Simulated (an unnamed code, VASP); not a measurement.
**SnPb3S4 in VASP and in the unnamed code**

```
Sn Pb S
1.0
     5.97322    0.00000    0.00000
     0.00000    5.97322    0.00000
     0.00000    0.00000    5.97322
Sn Pb S
1 3 4
Direct
  0.00000 0.00000 0.00000
  0.50000 0.50000 0.00000
  0.00000 0.50000 0.50000
  0.50000 0.00000 0.50000
  0.00000 0.00000 0.50000
  0.50000 0.00000 0.00000
  0.00000 0.50000 0.00000
  0.50000 0.50000 0.50000
```

Alike in both runs: task single point; functional PBE; k mesh 6 × 6 × 6; occupations gaussian, width 0.1 eV; no spin polarisation.

```csv
,VASP,unnamed code
version,VASP 6.6.1,unnamed code
potentials or method,"VASP PAW PBE potentials, release 64 (Sn_d, Pb_d, S)","scalar-relativistic, plane waves, PAW"
plane-wave cutoff (eV),520,420
valence electrons in the cell,80,80
```

The unnamed code gave:

| Property | Result |
| --- | --- |
| gap on the k mesh at the Fermi level (eV) | none |
| pressure (GPa) | 0.0 |

Task: What did VASP give for the same quantities?

Result: gap on the k mesh at the Fermi level (eV): none; pressure (GPa): -0.1.

A gap of «none» marks a metal or a gap that the smearing closes. The functional is the same, so the differences come from potentials, cutoffs and numerics.

Neither program's run includes spin-orbit coupling.

Time and hardware:

- unnamed code: 188 s of wall time on 1 thread of an Intel Xeon at 2.5 GHz (Skylake/Cascade Lake), started by `dft run input.yaml --threads 1 --pin off --max-ram 2560MiB --backend cpu --events-out ev --progress --plain --runs-dir out`.

Each run was timed once on a shared host, so it is rough. A run may also have computed things that aren't shown. The unnamed code was a development build.
